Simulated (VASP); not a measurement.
# TiCl2 in VASP: further runs

The runs below take TiCl2 through single point, with PBE+D3(BJ), revPBE+D3(BJ).

Program: VASP 6.6.1. These are calculated values, not measurements. Logs are shortened: lines on timing, memory, paths and dates and some standing lists are left out, and cuts for length are marked.

## 1. The cell of the first run

The cell holds a slab with vacuum, 3 atoms: a = 3.109 Å, b = 3.109 Å, c = 32.000 Å, α = 90.00°, β = 90.00°, γ = 120.00°.

## 2. Single point, PBE+D3(BJ) (biaxial strain -0.040, then relaxed in part)

INCAR

```
PREC = Accurate
ENCUT = 400
EDIFF = 1E-6
ISMEAR = 0
SIGMA = 0.02
LREAL = False
LASPH = True
NELM = 120
ALGO = Normal
ISIF = 2
LWAVE = False
LCHARG = False
LDIPOL = True
IDIPOL = 3
DIPOL = 0.5 0.5 0.500
GGA = PE
IVDW = 12
NBANDS = 20
GGA_COMPAT = False
NELMDL = -8
```

KPOINTS

```
regular mesh
0
Gamma
  12 12 1
```

POSCAR

```
TiCl2
1.0
    3.1092688405      0.0000000000      0.0000000000
   -1.5546344202      2.6927058030      0.0000000000
    0.0000000000      0.0000000000     32.0000000000
Ti Cl
1 2
Direct
    0.0000000000      0.0000000000      0.5000000000
    0.3333333333      0.6666666667      0.5508102961
    0.3333333333      0.6666666667      0.4491897039
```

Potentials or basis: VASP PAW PBE potentials, release 64 (Ti_sv, Cl).

The run is started by

```bash
> cat potpaw_PBE.64/Ti_sv/POTCAR potpaw_PBE.64/Cl/POTCAR > POTCAR
> mpirun -np 1 vasp_std > vasp.out
```

OUTCAR:

```text
PREC = Accurate
   ENCUT = 400
   EDIFF = 1E-6
   ISMEAR = 0
   LREAL = False
   LASPH = True
   NELM = 120
   ISIF = 2
   GGA = PE
   IVDW = 12
   NELMDL = -8
 IVDW          = 12

 ion  position               nearest neighbor table
   1  0.000  0.000  0.500-   2 2.42   3 2.42   2 2.42   3 2.42   2 2.42   3 2.42
   2  0.333  0.667  0.551-   1 2.42   1 2.42   1 2.42
   3  0.333  0.667  0.449-   1 2.42   1 2.42   1 2.42

  LATTYP: Found a hexagonal cell.
 ALAT       =     3.1092688405
 C/A-ratio  =    10.2918086668

  Lattice vectors:

 A1 = (   3.1092688405,   0.0000000000,   0.0000000000)
 A2 = (  -1.5546344202,   2.6927058030,   0.0000000000)
 A3 = (   0.0000000000,   0.0000000000,  32.0000000000)

Analysis of symmetry for initial positions (statically):
=====================================================================
 Subroutine PRICEL returns:
 Original cell was already a primitive cell.

 Routine SETGRP: Setting up the symmetry group for a
 hexagonal supercell.

 Subroutine GETGRP returns: Found 12 space group operations
 (whereof 12 operations were pure point group operations)
 out of a pool of 24 trial point group operations.

The static configuration has the point symmetry D_3h.

Analysis of symmetry for dynamics (positions and initial velocities):
=====================================================================
 Subroutine PRICEL returns:
 Original cell was already a primitive cell.

 Routine SETGRP: Setting up the symmetry group for a
 hexagonal supercell.

 Subroutine GETGRP returns: Found 12 space group operations
 (whereof 12 operations were pure point group operations)
 out of a pool of 24 trial point group operations.

The dynamic configuration has the point symmetry D_3h.

 Subroutine INISYM returns: Found 12 space group operations
 (whereof 12 operations are pure point group operations),
 and found     1 'primitive' translations

----------------------------------------------------------------------------------------

                                     Primitive cell

  volume of cell :     267.9151

  direct lattice vectors                    reciprocal lattice vectors
     3.109268840  0.000000000  0.000000000     0.321619021  0.185686828  0.000000000
    -1.554634420  2.692705803  0.000000000     0.000000000  0.371373657  0.000000000
     0.000000000  0.000000000 32.000000000     0.000000000  0.000000000  0.031250000

  length of vectors
     3.109268840  3.109268840 32.000000000     0.371373657  0.371373657  0.031250000

  position of ions in fractional coordinates (direct lattice)
     0.000000000  0.000000000  0.500000000
[... 82 lines left out ...]
   POTIM  = 0.5000    time-step for ionic-motion
   TEBEG  =    0.0;   TEEND  =   0.0 temperature during run
   PSTRESS=    0.0 pullay stress
   NELECT =      26.0000    total number of electrons
   NUPDOWN=      -1.0000    fix difference up-down
   EMIN   =  10.00;   EMAX   =-10.00  energy-range for DOS
   EFERMI =   0.00;   METHOD = LEGACY
   ISMEAR =     0;   SIGMA  =   0.02  broadening in eV -4-tet -1-fermi 0-gaus
   EFERMI_NEDOS =   21; number of points for ismear=-14 and -15
   IALGO  =     38    algorithm
   IMIX   =      4    mixing-type and parameters
     AMIX     =   0.40;   BMIX     =  1.00
     AMIX_MAG =   1.60;   BMIX_MAG =  1.00
  volume/ion in A,a.u.               =      89.31       602.66
  Fermi-wavevector in a.u.,A,eV,Ry     =   0.752316  1.421671  7.700614  0.565979
  Thomas-Fermi vector in A             =   1.849499
   LORBIT       =      0    0 simple, 1 ext, 2 COOP (PROOUT), +10 PAW based schemes
   GGA     = PE    functional components
   LHFCALC =     F    Hartree Fock is set to
   AEXX    =    0.0000 exact exchange contribution
   IVDW    =    12    specifies the selected vdW correction
   LEPSILON=     F    determine dielectric tensor
   LRPA    =     F    only Hartree local field effects (RPA)
 non-spin polarized calculation
 Gauss-broadening in eV      SIGMA  =   0.02
  energy-cutoff  :      400.00
  volume of cell :      267.92
 maximum number of plane-waves:      4903
   NGX = 11   NGY = 11   NGZ =105

 dipolmoment           0.000000      0.000000      0.000000 electrons x Angstroem

 number of electron      25.9999997 magnetization

 dipolmoment           0.000000      0.000000     -0.000000 electrons x Angstroem

 Free energy of the ion-electron system (eV)
  ---------------------------------------------------
  ext. energy  EPLUGINS =         0.00000000
  ---------------------------------------------------
  free energy    TOTEN  =       -15.88617643 eV

  energy without entropy =      -15.88617643  energy(sigma->0) =      -15.88617643

 E-fermi :  -1.7309     XC(G=0):  -2.3723

 val. band max:       -1.8303734944   @ k =   0.3333   0.3333   0.0000
 cond. band min:      -1.0171433330   @ k =   0.1667   0.0833   0.0000
 fundamental gap:      0.8132301614
 Fermi energy:        -1.7309341289

 k-point     1 :       0.0000    0.0000    0.0000
  band No.  band energies     occupation
      1     -59.2502      2.00000
      2     -35.6861      2.00000
      3     -35.3609      2.00000
      4     -35.3609      2.00000
      5     -20.0542      2.00000
      6     -19.4515      2.00000
[... 426 lines left out ...]
     19       4.6368      0.00000
     20       6.4236      0.00000

------------------------ aborting loop because EDIFF is reached ----------------------------------------

 vacuum level on the upper side and lower side of the slab       (xc-potential included)        -0.006        -0.006

 Edisp (eV)   -0.80536

 E8    (eV) :    -0.3418

  FORCE on cell =-STRESS in cart. coord.  units (eV):
  Direction    XX          YY          ZZ          XY          YZ          ZX
  --------------------------------------------------------------------------------------
  -------------------------------------------------------------------------------------
  Total       2.63239     2.63239    -0.01162     0.00000     0.00000     0.00000
  in kB      15.74212    15.74212    -0.06951     0.00000     0.00000     0.00000
  external pressure =       10.47 kB  Pullay stress =        0.00 kB

 VOLUME and BASIS-vectors are now :
 -----------------------------------------------------------------------------
  energy-cutoff  :      400.00
  volume of cell :      267.92
      direct lattice vectors                 reciprocal lattice vectors
     3.109268840  0.000000000  0.000000000     0.321619021  0.185686828  0.000000000
    -1.554634420  2.692705803  0.000000000     0.000000000  0.371373657  0.000000000
     0.000000000  0.000000000 32.000000000     0.000000000  0.000000000  0.031250000

 POSITION                                       TOTAL-FORCE (eV/Angst)
 -----------------------------------------------------------------------------------
      0.00000      0.00000     16.00000         0.000000      0.000000      0.000000
     -0.00000      1.79514     17.62593        -0.000000     -0.000000      0.029972
     -0.00000      1.79514     14.37407         0.000000      0.000000     -0.029972
 -----------------------------------------------------------------------------------
    total drift:                               -0.000000      0.000000     -0.000000

  FREE ENERGIE OF THE ION-ELECTRON SYSTEM (eV)
  ---------------------------------------------------
  free  energy   TOTEN  =       -16.6915400938 eV

  energy  without entropy=      -16.6915400938  energy(sigma->0) =      -16.69154009

 vacuum level on the upper side and lower side of the slab         2.224         2.224
```

OSZICAR:

```text
N       E                     dE             d eps       ncg     rms          rms(c)
DAV:   1     0.205232672872E+03    0.20523E+03   -0.10680E+04   928   0.833E+02
DAV:   2     0.129801764718E+02   -0.19225E+03   -0.18481E+03  1040   0.235E+02
DAV:   3    -0.159108692216E+02   -0.28891E+02   -0.28735E+02  1228   0.899E+01
DAV:   4    -0.171841601899E+02   -0.12733E+01   -0.12683E+01  1040   0.178E+01
[... 17 lines left out ...]
DAV:  22    -0.158861631459E+02   -0.14298E-04   -0.63656E-07   808   0.376E-03    0.353E-03
DAV:  23    -0.158861699620E+02   -0.68161E-05   -0.21674E-07   648   0.176E-03    0.777E-04
DAV:  24    -0.158861741077E+02   -0.41456E-05   -0.14719E-07   672   0.126E-03    0.666E-04
DAV:  25    -0.158861755815E+02   -0.14739E-05   -0.44885E-08   600   0.593E-04    0.233E-04
DAV:  26    -0.158861764340E+02   -0.85250E-06   -0.28490E-08   560   0.413E-04
   1 F= -.16691540E+02 E0= -.16691540E+02  d E =-.287846E-14
```

stdout:

```text
POSCAR found type information on POSCAR TiCl
 POSCAR found :  2 types and       3 ions
 scaLAPACK will be used
 LDA part: xc-table for (Slater+PW92), standard interpolation
 POSCAR, INCAR and KPOINTS ok, starting setup
 FFT: planning ... GRIDC
 FFT: planning ... GRID_SOFT
 FFT: planning ... GRID
 WAVECAR not read
 entering main loop
```

Wall time 2.7 min (1 thread of Intel Xeon (Emerald Rapids), shared host); peak memory 0.31 GiB.

What came out:

```
Free energy                : -16.6915 eV
Largest force              : 0.030 eV/Å
Band gap on the k mesh     : 0.81 eV (least direct gap 1.44 eV)
Dispersion energy per atom : -0.268 eV
```

Forces in eV/Å, atoms in the order of the input:
```
Ti   0.000  0.000  0.000
Cl   0.000  0.000  0.030
Cl   0.000  0.000 -0.030
```

Caveat: the cell differs from its parent crystal (biaxial strain -0.040, then relaxed in part).

## 3. Single point, revPBE+D3(BJ)

This run uses another cell than the first one.

INCAR

```
SYSTEM = TiCl2
ALGO = Normal
DIPOL = 0.5 0.5 0.500
EDIFF = 1E-6
ENCUT = 400
GGA = RE
GGA_COMPAT = .False.
IDIPOL = 3
ISIF = 2
ISMEAR = 0
IVDW = 12
LASPH = .True.
LCHARG = .True.
LDIPOL = .True.
LELF = .True.
LREAL = .False.
LVACPOTAV = .True.
LVHAR = .True.
LWAVE = .False.
NBANDS = 20
NELM = 120
NELMDL = -8
PREC = Accurate
SIGMA = 0.02
```

KPOINTS

```
k-points
0
Gamma
  12 12 1
  0 0 0
```

POSCAR

```
TiCl2
1.0
    3.4655392284      0.0000000000      0.0000000000
   -1.7327696142      3.0012450096      0.0000000000
    0.0000000000      0.0000000000     32.0000000000
Ti Cl
1 2
Direct
    0.0000000000      0.0000000000      0.5000000000
    0.3333333333      0.6666666667      0.5481322990
    0.3333333333      0.6666666667      0.4518677010
```

Potentials or basis: VASP PAW PBE potentials, release 64 (Ti_sv, Cl).

The run is started by

```bash
> cat potpaw_PBE.64/Ti_sv/POTCAR potpaw_PBE.64/Cl/POTCAR > POTCAR
> mpirun -np 1 vasp_std > vasp.out
```

OUTCAR:

```text
SYSTEM = TiCl2
   EDIFF = 1E-6
   ENCUT = 400
   GGA = RE
   ISIF = 2
   ISMEAR = 0
   IVDW = 12
   LASPH = .True.
   LREAL = .False.
   NELM = 120
   NELMDL = -8
   PREC = Accurate
 IVDW          = 12

 ion  position               nearest neighbor table
   1  0.000  0.000  0.500-   2 2.53   3 2.53   2 2.53   3 2.53   2 2.53   3 2.53
   2  0.333  0.667  0.548-   1 2.53   1 2.53   1 2.53
   3  0.333  0.667  0.452-   1 2.53   1 2.53   1 2.53

  LATTYP: Found a hexagonal cell.
 ALAT       =     3.4655392284
 C/A-ratio  =     9.2337722620

[... 631 lines left out ...]
  FORCE on cell =-STRESS in cart. coord.  units (eV):
  Direction    XX          YY          ZZ          XY          YZ          ZX
  --------------------------------------------------------------------------------------
  -------------------------------------------------------------------------------------
  Total      -3.73199    -3.73199    -0.03512    -0.00000     0.00000     0.00000
  in kB     -17.96505   -17.96505    -0.16908    -0.00000     0.00000     0.00000
  external pressure =      -12.03 kB  Pullay stress =        0.00 kB

 VOLUME and BASIS-vectors are now :
 -----------------------------------------------------------------------------
  energy-cutoff  :      400.00
  volume of cell :      332.83
      direct lattice vectors                 reciprocal lattice vectors
     3.465539228  0.000000000  0.000000000     0.288555383  0.166597528  0.000000000
    -1.732769614  3.001245010  0.000000000     0.000000000  0.333195056  0.000000000
     0.000000000  0.000000000 32.000000000     0.000000000  0.000000000  0.031250000

 POSITION                                       TOTAL-FORCE (eV/Angst)
 -----------------------------------------------------------------------------------
      0.00000      0.00000     16.00000         0.000000      0.000000      0.000000
     -0.00000      2.00083     17.54023         0.000000      0.000000      0.018818
     -0.00000      2.00083     14.45977        -0.000000      0.000000     -0.018818
 -----------------------------------------------------------------------------------
    total drift:                                0.000000     -0.000000     -0.000000

  FREE ENERGIE OF THE ION-ELECTRON SYSTEM (eV)
  ---------------------------------------------------
  free  energy   TOTEN  =       -16.4106312920 eV

  energy  without entropy=      -16.4106312920  energy(sigma->0) =      -16.41063129

 vacuum level on the upper side and lower side of the slab         1.866         1.866
```

OSZICAR:

```text
N       E                     dE             d eps       ncg     rms          rms(c)
DAV:   1     0.204198754088E+03    0.20420E+03   -0.10146E+04   912   0.801E+02
DAV:   2     0.172396882874E+02   -0.18696E+03   -0.18142E+03  1040   0.228E+02
DAV:   3    -0.153142621659E+02   -0.32554E+02   -0.32386E+02  1232   0.907E+01
DAV:   4    -0.165831494698E+02   -0.12689E+01   -0.12607E+01  1040   0.182E+01
[... 17 lines left out ...]
DAV:  22    -0.150951006766E+02   -0.17007E-04   -0.36416E-07   796   0.184E-03    0.118E-03
DAV:  23    -0.150951095253E+02   -0.88487E-05   -0.22118E-07   704   0.150E-03    0.317E-04
DAV:  24    -0.150951133791E+02   -0.38538E-05   -0.14490E-07   700   0.100E-03    0.284E-04
DAV:  25    -0.150951146229E+02   -0.12438E-05   -0.24051E-08   604   0.502E-04    0.242E-04
DAV:  26    -0.150951152389E+02   -0.61598E-06   -0.31469E-08   576   0.380E-04
   1 F= -.16410631E+02 E0= -.16410631E+02  d E =-.198093E-83
```

Wall time 5.2 min (1 thread of Intel Xeon (Emerald Rapids), shared host); peak memory 0.37 GiB.

What came out:

* Free energy: -16.4106 eV
* Largest force: 0.019 eV/Å
* Band gap on the k mesh: 0.70 eV (least direct gap 0.83 eV)
* Dispersion energy per atom: -0.439 eV

Forces in eV/Å, atoms in the order of the input:
```
Ti   0.000  0.000  0.000
Cl   0.000  0.000  0.019
Cl   0.000  0.000 -0.019
```

Caveat: the PAW data sets were made with another functional, which shifts forces and pressure a little.
